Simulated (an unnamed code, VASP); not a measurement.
# Two plane-wave programs on Sc2SbP3

```
CELL_PARAMETERS angstrom
2.32915 1.34474 6.46906
-2.32915 1.34474 6.46906
0.00000 -2.68947 6.46906
ATOMIC_POSITIONS crystal
Sc 0.41334 0.41334 0.41334
Sc 0.58666 0.58666 0.58666
Sb 0.00000 0.00000 0.00000
P 0.00000 0.50000 0.00000
P 0.00000 0.00000 0.50000
P 0.50000 0.00000 0.00000
```

Change from the starting cell: species swapped into the Ho2AlFe3 type (R-3m, No. 166).

Alike in both runs: functional PBE; k mesh 6 × 6 × 6; occupations gaussian, width 0.1 eV; no spin polarisation.

The unnamed code relaxed the structure, and its values are those at the end. VASP's run is a single point on that final structure, the one shown.

```csv
,VASP,unnamed code
version,VASP 6.6.1,unnamed code
potentials or method,"VASP PAW PBE potentials, release 64 (Sc_sv, Sb, P)","scalar-relativistic, plane waves, PAW"
plane-wave cutoff (eV),520,420
valence electrons in the cell,42,52
```

The unnamed code gave:

```
gap on the k mesh at the Fermi level (eV) : none
pressure (GPa)                            : 0.1
rms of the force components (eV/Å)        : 0.008
```

**Question.** Estimate VASP's values.

**Answer.** gap on the k mesh at the Fermi level (eV): none; pressure (GPa): 0.0; rms of the force components (eV/Å): 0.011.

A gap of «none» marks a metal or a gap that the smearing closes. VASP's potentials hold 42 valence electrons a cell and the unnamed code's 52, so a difference there can come from the potentials and not from the codes.

Neither program's run includes spin-orbit coupling.

Run times:

|  | unnamed code | VASP |
| --- | --- | --- |
| wall time | 179 s | not given |
| run on | 1 thread | 1 core |
| processor | Arm Neoverse V1 | Intel Xeon 6975P-C (Granite Rapids) |
| launch command | `dft run input.yaml --threads 1 --pin off --max-ram 2560MiB --backend cpu --events-out ev --progress --plain --runs-dir out` | `mpirun -np 1 vasp_std > vasp.out` |

Each time is that of a single run on a host shared with other jobs, which can slow it. The unnamed code's time covers its whole relaxation, of 18 steps. The unnamed code was a development build.
